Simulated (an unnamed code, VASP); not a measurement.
One calculation of MgO, two programs

```
Mg O
1.0
     3.30161    0.00000    0.00000
    -1.65080    2.85928    0.00000
     0.00000    0.00000   23.80000
Mg O
1 1
Direct
  0.33333 0.66667 0.37815
  0.66667 0.33333 0.37815
```

Alike in both runs: task single point; functional PBE; k mesh 9 × 9 × 1; occupations gaussian, width 0.02 eV; no spin polarisation.

|  | VASP | unnamed code |
| --- | --- | --- |
| version | VASP 6.6.1 | unnamed code |
| potentials or method | VASP PAW PBE potentials, release 64 (Mg, O), cutoff 520 eV | scalar-relativistic, plane waves, PAW |
| valence electrons in the cell | 8 | 16 |

```tsv
	VASP	unnamed code	unnamed code less VASP
gap on the k mesh at the Fermi level (eV)	3.37	3.38	+0.009
```

VASP's potentials hold 8 valence electrons a cell and the unnamed code's 16, so a difference there can come from the potentials and not from the codes.

How long it took:

- unnamed code: 2.7 s of wall time on 4 threads of an Intel Xeon Platinum 8259CL (Skylake/Cascade Lake), started by `dft run input.yaml --threads 4 --pin off --max-ram 9216MiB --backend cpu --events-out ev --progress --plain --runs-dir out`.

Each time is that of a single run on a shared host, so it is rough. A time includes anything else that the run computed. The unnamed code was a development build.
